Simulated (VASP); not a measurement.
# Os (Fm-3m) in VASP: notebook

Os is run at these levels: revPBE; tasks: single point, relaxation of cell and atoms.

All numbers are computed with VASP 6.6.1; they aren't measurements. Logs are shortened: lines on timing, memory, paths and dates and some standing lists are left out, and cuts for length are marked.

## (1) The cell of the first run

Symmetry: Fm-3m, No. 225, cubic system. The conventional cell has a = 3.867 Å, b = 3.867 Å, c = 3.867 Å, α = 90.00°, β = 90.00°, γ = 90.00°. Os (site symmetry m-3m) has 12 Os at 2.73 Å within 3.6 Å.

This isn't the form of Os at room conditions, which is hcp.

## (2) Single point, revPBE

INCAR

```
PREC = Accurate ; ENCUT = 600
EDIFF = 1E-6 ; ISMEAR = -1
SIGMA = 0.1 ; LREAL = False
LASPH = True ; NELM = 120
ALGO = Normal ; ISIF = 2
LWAVE = False ; LCHARG = False
GGA = RE ; NBANDS = 10
GGA_COMPAT = False
```

KPOINTS

```
regular mesh
0
Gamma
  14 14 14
```

POSCAR

```
Os
1.0
    0.0000000000      1.9334946288      1.9334946288
    1.9334946288      0.0000000000      1.9334946288
    1.9334946288      1.9334946288      0.0000000000
Os
1
Direct
    0.0000000000      0.0000000000      0.0000000000
```

Potentials or basis: VASP PAW PBE potentials, release 64 (Os).

Run with:

```sh
cat potpaw_PBE.64/Os/POTCAR > POTCAR
mpirun -np 1 vasp_std > vasp.out
```

OUTCAR:

```text
PREC = Accurate
   ENCUT = 600
   EDIFF = 1E-6
   ISMEAR = -1
   LREAL = False
   LASPH = True
   NELM = 120
   ISIF = 2
   GGA = RE

 ion  position               nearest neighbor table
   1  0.000  0.000  0.000-

  LATTYP: Found a face centered cubic cell.
 ALAT       =     3.8669892576

  Lattice vectors:

 A1 = (   0.0000000000,   1.9334946288,   1.9334946288)
 A2 = (   1.9334946288,   0.0000000000,   1.9334946288)
 A3 = (   1.9334946288,   1.9334946288,   0.0000000000)

Analysis of symmetry for initial positions (statically):
=====================================================================
 Subroutine PRICEL returns:
 Original cell was already a primitive cell.

 Routine SETGRP: Setting up the symmetry group for a
 face centered cubic supercell.

 Subroutine GETGRP returns: Found 48 space group operations
 (whereof 48 operations were pure point group operations)
 out of a pool of 48 trial point group operations.

The static configuration has the point symmetry O_h .

Analysis of symmetry for dynamics (positions and initial velocities):
=====================================================================
 Subroutine PRICEL returns:
 Original cell was already a primitive cell.

 Routine SETGRP: Setting up the symmetry group for a
 face centered cubic supercell.

 Subroutine GETGRP returns: Found 48 space group operations
 (whereof 48 operations were pure point group operations)
 out of a pool of 48 trial point group operations.

The dynamic configuration has the point symmetry O_h .

 Subroutine INISYM returns: Found 48 space group operations
 (whereof 48 operations are pure point group operations),
 and found     1 'primitive' translations

----------------------------------------------------------------------------------------

                                     Primitive cell

  volume of cell :      14.4564

  direct lattice vectors                    reciprocal lattice vectors
     0.000000000  1.933494629  1.933494629    -0.258599115  0.258599115  0.258599115
     1.933494629  0.000000000  1.933494629     0.258599115 -0.258599115  0.258599115
     1.933494629  1.933494629  0.000000000     0.258599115  0.258599115 -0.258599115

  length of vectors
     2.734374327  2.734374327  2.734374327     0.447906806  0.447906806  0.447906806

  position of ions in fractional coordinates (direct lattice)
     0.000000000  0.000000000  0.000000000

  ion indices of the primitive-cell ions
   primitive index   ion index
                 1           1

----------------------------------------------------------------------------------------

 KPOINTS: regular mesh

Automatic generation of k-mesh.
 Grid dimensions read from file:
 generate k-points for:   14   14   14

 Generating k-lattice:

  Cartesian coordinates                     Fractional coordinates (reciprocal lattice)
    -0.018471365  0.018471365  0.018471365     0.071428571  0.000000000  0.000000000
     0.018471365 -0.018471365  0.018471365     0.000000000  0.071428571  0.000000000
     0.018471365  0.018471365 -0.018471365     0.000000000  0.000000000  0.071428571

  Length of vectors
     0.031993343  0.031993343  0.031993343

  Shift w.r.t. Gamma in fractional coordinates (k-lattice)
     0.000000000  0.000000000  0.000000000

 Subroutine IBZKPT returns following result:
 ===========================================

 Found    104 irreducible k-points:

 Following reciprocal coordinates:
            Coordinates               Weight
  0.000000  0.000000  0.000000      1.000000
  0.071429  0.000000  0.000000      8.000000
  0.142857  0.000000  0.000000      8.000000
  0.214286  0.000000  0.000000      8.000000
  0.285714  0.000000  0.000000      8.000000
  0.357143  0.000000  0.000000      8.000000
[... 16 lines left out ...]
  0.214286  0.142857  0.000000     24.000000
  0.285714  0.142857  0.000000     24.000000
 [... further k-points ...]
   k-points           NKPTS =    104   k-points in BZ     NKDIM =    104   number of bands    NBANDS=     10
   number of dos      NEDOS =    301   number of ions     NIONS =      1
   total plane-waves  NPLWV =  13824
   dimension x,y,z NGX =    24 NGY =   24 NGZ =   24
   dimension x,y,z NGXF=    48 NGYF=   48 NGZF=   48
   ions per type =               1
   NGX,Y,Z   is equivalent  to a cutoff of  14.59, 14.59, 14.59 a.u.
   NGXF,Y,Z  is equivalent  to a cutoff of  29.18, 29.18, 29.18 a.u.
 SYSTEM =  unknown system
   PREC   = accura    normal or accurate (medium, high low for compatibility)
   ISTART =      0    job   : 0-new  1-cont  2-samecut
   ICHARG =      2    charge: 1-file 2-atom 10-const
   ISPIN  =      1    spin polarized calculation?
   LNONCOLLINEAR =      F non collinear calculations
   LSORBIT =      F    spin-orbit coupling
   LASPH  =      T    aspherical Exc in radial PAW
   ENCUT  =  600.0 eV  44.10 Ry    6.64 a.u.   5.46  5.46  5.46*2*pi/ulx,y,z
   NELM   =    120;   NELMIN=  2; NELMDL= -5     # of ELM steps
   EDIFF  = 0.1E-05   stopping-criterion for ELM
   LREAL  =      F    real-space projection
   EDIFFG = 0.1E-04   stopping-criterion for IOM
   NSW    =      0    number of steps for IOM
   IBRION =     -1    ionic relax: 0-MD 1-quasi-New 2-CG
   NFREE  =      0    steps in history (QN), initial steepest desc. (CG)
   ISIF   =      2    stress and relaxation
   ISYM   =      2    0-nonsym 1-usesym 2-fastsym
   POTIM  = 0.5000    time-step for ionic-motion
   TEBEG  =    0.0;   TEEND  =   0.0 temperature during run
   PSTRESS=    0.0 pullay stress
   NELECT =       8.0000    total number of electrons
   NUPDOWN=      -1.0000    fix difference up-down
   EMIN   =  10.00;   EMAX   =-10.00  energy-range for DOS
   EFERMI =   0.00;   METHOD = LEGACY
   ISMEAR =    -1;   SIGMA  =   0.10  broadening in eV -4-tet -1-fermi 0-gaus
   EFERMI_NEDOS =   21; number of points for ismear=-14 and -15
   IALGO  =     38    algorithm
   IMIX   =      4    mixing-type and parameters
     AMIX     =   0.40;   BMIX     =  1.00
     AMIX_MAG =   1.60;   BMIX_MAG =  1.00
  volume/ion in A,a.u.               =      14.46        97.56
  Fermi-wavevector in a.u.,A,eV,Ry     =   1.344060  2.539904 24.578873  1.806496
  Thomas-Fermi vector in A             =   2.472084
   LORBIT       =      0    0 simple, 1 ext, 2 COOP (PROOUT), +10 PAW based schemes
   GGA     = RE    functional components
   LHFCALC =     F    Hartree Fock is set to
   AEXX    =    0.0000 exact exchange contribution
   IVDW    =     0    specifies the selected vdW correction
   LEPSILON=     F    determine dielectric tensor
   LRPA    =     F    only Hartree local field effects (RPA)
 non-spin polarized calculation
  energy-cutoff  :      600.00
  volume of cell :       14.46
 maximum number of plane-waves:       531
 NGX is ok and might be reduce to    24

 number of electron       8.0000000 magnetization

 Free energy of the ion-electron system (eV)
  ---------------------------------------------------
  ext. energy  EPLUGINS =         0.00000000
  ---------------------------------------------------
  free energy    TOTEN  =       -10.60603361 eV

  energy without entropy =      -10.57268299  energy(sigma->0) =      -10.58935830

 E-fermi :   8.8814     XC(G=0): -13.8454

 val. band max:        8.8775744356   @ k =   0.0714   0.0000   0.0000
 cond. band min:       8.8878550844   @ k =   0.2857   0.0714   0.0000
 fundamental gap:      0.0102806488
 Fermi energy:         8.8814008992

 k-point     1 :       0.0000    0.0000    0.0000
  band No.  band energies     occupation
      1      -1.6083      2.00000
      2       6.0552      2.00000
      3       6.0552      2.00000
      4       6.0552      2.00000
      5       8.9499      0.67049
      6       8.9499      0.67049
      7      23.1575      0.00000
      8      28.7941      0.00000
      9      28.7941      0.00000
     10      28.7941      0.00000

 k-point     2 :       0.0714    0.0000    0.0000
  band No.  band energies     occupation
      1      -1.3784      2.00000
      2       5.9186      2.00000
      3       6.1583      2.00000
      4       6.1583      2.00000
      5       8.8776      1.01913
      6       8.8776      1.01913
      7      23.5808      0.00000
      8      27.6649      0.00000
      9      29.1984      0.00000
     10      29.1984      0.00000

 k-point     3 :       0.1429    0.0000    0.0000
  band No.  band energies     occupation
      1      -0.7307      2.00000
      2       5.6043      2.00000
      3       6.3967      2.00000
      4       6.3967      2.00000
      5       8.7613      1.53732
      6       8.7613      1.53732
      7      24.6234      0.00000
      8      25.8539      0.00000
      9      30.3547      0.00000
     10      30.3547      0.00000

 k-point     4 :       0.2143    0.0000    0.0000
  band No.  band energies     occupation
      1       0.1803      2.00000
      2       5.3704      2.00000
      3       6.5412      2.00000
      4       6.5412      2.00000
      5       8.8890      0.96220
      6       8.8890      0.96220
      7      23.8031      0.00000
      8      26.0640      0.00000
      9      32.0984      0.00000
     10      32.0984      0.00000

 k-point     5 :       0.2857    0.0000    0.0000
  band No.  band energies     occupation
      1       1.0181      2.00000
      2       5.6095      2.00000
      3       6.4198      2.00000
      4       6.4198      2.00000
      5       9.4575      0.00628
      6       9.4575      0.00628
      7      22.1009      0.00000
      8      25.8042      0.00000
      9      33.4258      0.00000
     10      33.4667      0.00000

 k-point     6 :       0.3571    0.0000    0.0000
  band No.  band energies     occupation
      1       1.4325      2.00000
      2       6.1754      2.00000
      3       6.1754      2.00000
      4       6.6100      2.00000
      5      10.2628      0.00000
      6      10.2628      0.00000
      7      20.2828      0.00000
      8      24.2086      0.00000
      9      31.3035      0.00000
     10      31.3035      0.00000

 k-point     7 :       0.4286    0.0000    0.0000
  band No.  band energies     occupation
      1       1.5136      2.00000
      2       5.9774      2.00000
      3       5.9774      2.00000
      4       7.9839      1.99975
      5      10.9638      0.00000
      6      10.9638      0.00000
      7      18.4311      0.00000
      8      23.0528      0.00000
      9      29.5904      0.00000
     10      29.5904      0.00000

 k-point     8 :       0.5000    0.0000    0.0000
  band No.  band energies     occupation
      1       1.5115      2.00000
      2       5.9041      2.00000
      3       5.9041      2.00000
      4       8.7000      1.71980
      5      11.2456      0.00000
      6      11.2456      0.00000
      7      17.5314      0.00000
      8      22.6878      0.00000
      9      28.9670      0.00000
     10      28.9670      0.00000

 k-point     9 :       0.0714    0.0714    0.0000
  band No.  band energies     occupation
      1      -1.3012      2.00000
      2       5.7995      2.00000
      3       6.2357      2.00000
      4       6.2357      2.00000
      5       8.6491      1.82149
      6       9.0461      0.32296
      7      23.7279      0.00000
      8      27.9652      0.00000
      9      28.9540      0.00000
     10      28.9540      0.00000
[... 118 lines left out ...]
 k-point    19 :      -0.2143    0.0714    0.0000
  band No.  band energies     occupation
      1       0.6839      2.00000
      2       5.1897      2.00000
      3       6.5031      2.00000
      4       6.6940      2.00000
      5       8.4569      1.97174
      6       9.6809      0.00067
      7      23.4901      0.00000
      8      26.4601      0.00000
      9      30.9092      0.00000
     10      32.1342      0.00000

 k-point    20 :      -0.1429    0.0714    0.0000
  band No.  band energies     occupation
      1      -0.2537      2.00000
      2       5.3454      2.00000
      3       6.5498      2.00000
      4       6.5917      2.00000
      5       8.3060      1.99368
      6       9.1742      0.10159
      7      25.0627      0.00000
      8      25.6428      0.00000
      9      29.7743      0.00000
     10      31.8679      0.00000

 k-point    21 :      -0.0714    0.0714    0.0000
  band No.  band energies     occupation
      1      -1.0068      2.00000
      2       5.6823      2.00000
      3       6.3050      2.00000
      4       6.3603      2.00000
      5       8.5771      1.90899
      6       8.9923      0.49597
      7      24.2425      0.00000
      8      26.7603      0.00000
      9      29.0997      0.00000
     10      30.2017      0.00000

 k-point    22 :       0.1429    0.1429    0.0000
  band No.  band energies     occupation
      1      -0.4301      2.00000
      2       5.1447      2.00000
      3       6.7708      2.00000
      4       6.7708      2.00000
      5       7.8794      1.99991
      6       9.3226      0.02396
      7      25.3086      0.00000
      8      27.1257      0.00000
      9      29.1925      0.00000
     10      29.1925      0.00000

 k-point    23 :       0.2143    0.1429    0.0000
  band No.  band energies     occupation
      1       0.2823      2.00000
      2       4.7697      2.00000
      3       6.8788      2.00000
      4       7.1044      2.00000
      5       7.7929      1.99996
      6       9.5347      0.00290
      7      25.9908      0.00000
      8      26.5280      0.00000
      9      29.3820      0.00000
     10      29.9251      0.00000

 k-point    24 :       0.2857    0.1429    0.0000
  band No.  band energies     occupation
      1       1.1786      2.00000
      2       4.5592      2.00000
      3       6.3882      2.00000
      4       7.2275      2.00000
      5       8.6293      1.85127
      6       9.9717      0.00004
      7      24.2519      0.00000
      8      27.2331      0.00000
      9      29.5009      0.00000
     10      30.2465      0.00000

 [... further k-points ...]
[... 5 lines left out ...]
  --------------------------------------------------------------------------------------
  -------------------------------------------------------------------------------------
  Total       -0.0189277     -0.0189277     -0.0189277      0.0000000      0.0000000      0.0000000
  in kB       -2.0977297     -2.0977297     -2.0977297      0.0000000      0.0000000      0.0000000
  external PRESSURE =      -2.0977297 kB  Pullay stress =       0.0000000 kB

 VOLUME and BASIS-vectors are now :
 -----------------------------------------------------------------------------
  energy-cutoff  :      600.00
  volume of cell :       14.46
      direct lattice vectors                 reciprocal lattice vectors
     0.000000000  1.933494629  1.933494629    -0.258599115  0.258599115  0.258599115
     1.933494629  0.000000000  1.933494629     0.258599115 -0.258599115  0.258599115
     1.933494629  1.933494629  0.000000000     0.258599115  0.258599115 -0.258599115

 POSITION                                       TOTAL-FORCE (eV/Angst)
 -----------------------------------------------------------------------------------
      0.00000      0.00000      0.00000         0.000000      0.000000     -0.000000
 -----------------------------------------------------------------------------------
    total drift:                               -0.000000     -0.000000     -0.000000

  FREE ENERGIE OF THE ION-ELECTRON SYSTEM (eV)
  ---------------------------------------------------
  free  energy   TOTEN  =       -10.6060336139 eV

  energy  without entropy=      -10.5726829887  energy(sigma->0) =      -10.58935830
```

It took 11 s on 1 thread of Intel Xeon Platinum 8488C (Sapphire Rapids), shared host; peak memory 0.15 GiB.

Results:

| Item | Value |
| --- | --- |
| Free energy | -10.6060 eV |
| Pressure | -0.2 GPa |
| Band gap on the k mesh | zero (bands 4 and 5 overlap by 3.56 eV) |

Caveat: the PAW data sets were made with another functional, which shifts forces and pressure a little; spin-orbit coupling is left out, which moves the levels of the heavy elements.

## (3) Relaxation of cell and atoms, revPBE

This run uses another cell than the first one, of 13.99 Å³/atom.

INCAR

```
ALGO     = Normal         # electronic algorithm
EDIFF    = 1E-7           # SCF threshold, eV
EDIFFG   = -0.01          # ionic threshold
ENCUT    = 600            # plane-wave cutoff, eV
GGA      = RE             # functional
GGA_COMPAT= False        
IBRION   = 2              # ionic algorithm
ISIF     = 3              # what is computed and relaxed
ISMEAR   = -1             # smearing method
LASPH    = True           # aspherical terms in the spheres
LCHARG   = False          # write CHGCAR
LREAL    = False          # projectors in reciprocal space
LWAVE    = False          # write WAVECAR
NELM     = 120            # most SCF steps
NELMIN   = 4            
NSW      = 80             # ionic steps
PREC     = Accurate       # precision mode
SIGMA    = 0.1            # smearing width, eV
```

KPOINTS

```
k-points
0
Gamma
  14 14 14
```

POSCAR

```
Os
1.0
    0.0000000000      1.9125401025      1.9125401025
    1.9125401025      0.0000000000      1.9125401025
    1.9125401025      1.9125401025      0.0000000000
Os
1
Direct
    0.0000000000      0.0000000000      0.0000000000
```

Potentials or basis: VASP PAW PBE potentials, release 64 (Os).

Run with:

```sh
cat potpaw_PBE.64/Os/POTCAR > POTCAR
mpirun -np 1 vasp_std > vasp.out
```

It took 25 s on 1 thread of Intel Xeon Platinum 8488C (Sapphire Rapids), shared host; peak memory 0.15 GiB.

Results (log left out):

- Free energy: -10.6058 eV
- Relaxed volume: 14.45 Å³/atom
- Relaxed cell: a = 2.734 Å, b = 2.734 Å, c = 2.734 Å, α = 60.00°, β = 60.00°, γ = 60.00°
- Space group after relaxing (to 0.1 Å): Fm-3m (No. 225)
- Energy gained by relaxing: 18.5 meV/atom
- Ionic steps: 4
- Pressure after relaxing: 0.0 GPa
- Band gap on the k mesh: zero (bands 4 and 5 overlap by 3.56 eV)

Step by step:
```
step  energy change (eV)  largest force (eV/Å)  pressure (GPa)  volume (Å³)
   1              0.0000                0.0000           13.44        13.99
   2              0.2527                0.0000          -36.87        16.51
   3             -0.0184                0.0000           -0.78        14.48
   4             -0.0185                0.0000           -0.04        14.45
```

Final structure:
```
Os
1.0
     0.00000    1.93317    1.93317
     1.93317    0.00000    1.93317
     1.93317    1.93317    0.00000
Os
1
Cartesian
  0.0000 0.0000 0.0000
```

Levels at points of the mesh, in eV from the Fermi level:
| k point | band 2 | band 3 | band 4 | band 5 | band 6 | band 7 |
| --- | --- | --- | --- | --- | --- | --- |
| (0.00, 0.00, 0.00) | -2.83 | -2.83 | -2.83 | 0.07 | 0.07 | 14.28 |
| (0.50, 0.00, 0.00) | -2.98 | -2.98 | -0.18 | 2.37 | 2.37 | 8.66 |
| (0.50, 0.50, 0.00) | -6.54 | 2.32 | 2.32 | 3.02 | 3.02 | 11.84 |

Caveat: the PAW data sets were made with another functional, which shifts forces and pressure a little; spin-orbit coupling is left out, which moves the levels of the heavy elements.
